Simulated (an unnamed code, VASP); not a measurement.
# Two plane-wave programs on As

The input INCAR:

```
PREC = Accurate
ENCUT = 600
EDIFF = 1E-6
ISMEAR = 0
SIGMA = 0.1
LREAL = F
LASPH = T
NELM = 60
ALGO = Normal
ISIF = 3
LWAVE = F
LCHARG = F
GGA = PE
IBRION = 2
NSW = 90
EDIFFG = -0.04
```

Contents of KPOINTS:

```
regular mesh
0
Gamma
  4 4 4
```

The input POSCAR:

```
As
1.0
   -3.5050532000      3.5050532000      3.5050532000
    3.5050532000     -3.5050532000      3.5050532000
    3.5050532000      3.5050532000     -3.5050532000
As
8
Direct
    0.2006000000      0.2006000000      0.2006000000
    0.5000000000      0.0000000000      0.2994000000
    0.2994000000      0.5000000000      0.0000000000
    0.0000000000      0.2994000000      0.5000000000
    0.7994000000      0.7994000000      0.7994000000
    0.5000000000      0.0000000000      0.7006000000
    0.7006000000      0.5000000000      0.0000000000
    0.0000000000      0.7006000000      0.5000000000
```

Input for the unnamed code:

```yaml
crystal:
  lattice:
    - [-3.5050532, 3.5050532, 3.5050532]
    - [3.5050532, -3.5050532, 3.5050532]
    - [3.5050532, 3.5050532, -3.5050532]
  atoms:
    - { symbol: As, position: [0.2006, 0.2006, 0.2006] }
    - { symbol: As, position: [0.5, 0.0, 0.2994] }
    - { symbol: As, position: [0.2994, 0.5, 0.0] }
    - { symbol: As, position: [0.0, 0.2994, 0.5] }
    - { symbol: As, position: [0.7994, 0.7994, 0.7994] }
    - { symbol: As, position: [0.5, 0.0, 0.7006] }
    - { symbol: As, position: [0.7006, 0.5, 0.0] }
    - { symbol: As, position: [0.0, 0.7006, 0.5] }
basis:
  ecutwfc: 420
kpoints:
  mp_grid: { grid: [4, 4, 4] }
hamiltonian:
  xc: pbe
scf:
  occupations: { method: gaussian, width: 0.1 }
  lower_state_search: "off"
output:
  forces: true
  stress: true
  eigenvalues: true
relax:
  adjacent_minimum: "off"
  f_tol: 0.04
  max_steps: 70
  cell: { stress_tol: 0.4 }
```

Alike in both runs: task relaxation of cell and atoms; functional PBE; k mesh 4 × 4 × 4; occupations gaussian, width 0.1 eV; no spin polarisation.

|  | VASP | unnamed code |
| --- | --- | --- |
| version | VASP 6.6.1 | unnamed code |
| potentials or method | VASP PAW PBE potentials, release 64 (As), cutoff 600 eV | scalar-relativistic, plane waves, PAW |
| valence electrons in the cell | 40 | 120 |

The unnamed code gave:

```
gap on the k mesh at the Fermi level, each at its own relaxed structure (eV) : none
relaxed volume (Å³/atom)                                                     : 25.54
relaxed cell length with the largest relative difference (Å)                 : 6.426
```

**Question.** Estimate VASP's values.

**Answer.** gap on the k mesh at the Fermi level, each at its own relaxed structure (eV): none; relaxed volume (Å³/atom): 25.64; relaxed cell length with the largest relative difference (Å): 6.435.

A gap of «none» marks a metal or a gap that the smearing closes. VASP's potentials hold 40 valence electrons a cell and the unnamed code's 120, so a difference there can come from the potentials and not from the codes.

Noted on VASP's run: the volume moved by over 15 %.

Run times:

|  | unnamed code | VASP |
| --- | --- | --- |
| wall time | 63 s | not given |
| run on | 1 thread | 1 core |
| processor | Intel Xeon at 2.5 GHz (Skylake/Cascade Lake) | Intel Xeon 6975P-C (Granite Rapids) |
| launch command | `dft run input.yaml --threads 1 --pin off --max-ram 2560MiB --backend cpu --events-out ev --progress --plain --runs-dir out` | `mpirun -np 1 vasp_std > vasp.out` |

Each run was timed once on a host shared with other jobs, which can slow it. The unnamed code's time covers its whole relaxation, of 5 steps. The unnamed code was a development build. These times show the scale of the cost.
